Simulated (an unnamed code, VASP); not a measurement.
## ZrTa3N4: VASP beside the unnamed code

INCAR

```
PREC = Accurate ; ENCUT = 600
EDIFF = 1E-7 ; ISMEAR = 0
SIGMA = 0.15 ; LREAL = F
LASPH = T ; NELM = 100
ALGO = Normal ; ISIF = 3
LWAVE = F ; LCHARG = F
GGA = PE ; IBRION = 2
NSW = 36 ; EDIFFG = -0.08
```

The input KPOINTS:

```
regular mesh
0
Gamma
  3 3 3
```

Contents of POSCAR:

```
ZrTa3N4
1.0
    4.9073225500      0.0000000000      0.0000000000
    0.0000000000      4.9073225500      0.0000000000
    0.0000000000      0.0000000000      4.9073225500
Zr Ta N
1 3 4
Direct
    0.0000000000      0.0000000000      0.0000000000
    0.0000000000      0.5000000000      0.5000000000
    0.5000000000      0.0000000000      0.5000000000
    0.5000000000      0.5000000000      0.0000000000
    0.5000000000      0.0000000000      0.0000000000
    0.0000000000      0.5000000000      0.0000000000
    0.0000000000      0.0000000000      0.5000000000
    0.5000000000      0.5000000000      0.5000000000
```

Input for the unnamed code:

```yaml
crystal:
  lattice:
    - [4.90732255, 0.0, 0.0]
    - [0.0, 4.90732255, 0.0]
    - [0.0, 0.0, 4.90732255]
  atoms:
    - { symbol: Zr, position: [0.0, 0.0, 0.0] }
    - { symbol: Ta, position: [0.0, 0.5, 0.5] }
    - { symbol: Ta, position: [0.5, 0.0, 0.5] }
    - { symbol: Ta, position: [0.5, 0.5, 0.0] }
    - { symbol: "N", position: [0.5, 0.0, 0.0] }
    - { symbol: "N", position: [0.0, 0.5, 0.0] }
    - { symbol: "N", position: [0.0, 0.0, 0.5] }
    - { symbol: "N", position: [0.5, 0.5, 0.5] }
basis:
  ecutwfc: 420
kpoints:
  mp_grid: { grid: [3, 3, 3] }
hamiltonian:
  xc: pbe
scf:
  occupations: { method: gaussian, width: 0.15 }
  lower_state_search: "off"
output:
  forces: true
  stress: true
  eigenvalues: true
relax:
  adjacent_minimum: "off"
  f_tol: 0.08
  max_steps: 16
  cell: { stress_tol: 0.8 }
```

Alike in both runs: task relaxation of cell and atoms; functional PBE; k mesh 3 × 3 × 3; occupations gaussian, width 0.15 eV; no spin polarisation.

```csv
,VASP,unnamed code
version,VASP 6.6.1,unnamed code
potentials or method,"VASP PAW PBE potentials, release 64 (Zr_sv, Ta_pv, N), cutoff 600 eV","scalar-relativistic, plane waves, PAW"
valence electrons in the cell,65,71
```

VASP gave:

- gap on the k mesh at the Fermi level, each at its own relaxed structure (eV): none
- relaxed volume (Å³/atom): 11.13
- relaxed cell length with the largest relative difference (Å): 4.466

Estimate the unnamed code's values.

gap on the k mesh at the Fermi level, each at its own relaxed structure (eV): none; relaxed volume (Å³/atom): 11.12; relaxed cell length with the largest relative difference (Å): 4.464.

A gap of «none» marks a metal or a gap that the smearing closes. VASP's potentials hold 65 valence electrons a cell and the unnamed code's 71, so a difference there can come from the potentials and not from the codes.

The k mesh is coarse, so the values compare programs but aren't converged. Neither program's run includes spin-orbit coupling. Noted on VASP's run: the volume moved by over 15 %.

How long it took:

- unnamed code: 14 s of wall time on 1 thread of an Intel Xeon Platinum 8259CL (Skylake/Cascade Lake), started by `dft run input.yaml --threads 1 --pin off --max-ram 2560MiB --backend cpu --events-out ev --progress --plain --runs-dir out`.

Each run was timed once on a shared host, so it is rough. The unnamed code's time covers its whole relaxation, of 7 steps. The unnamed code was a development build.
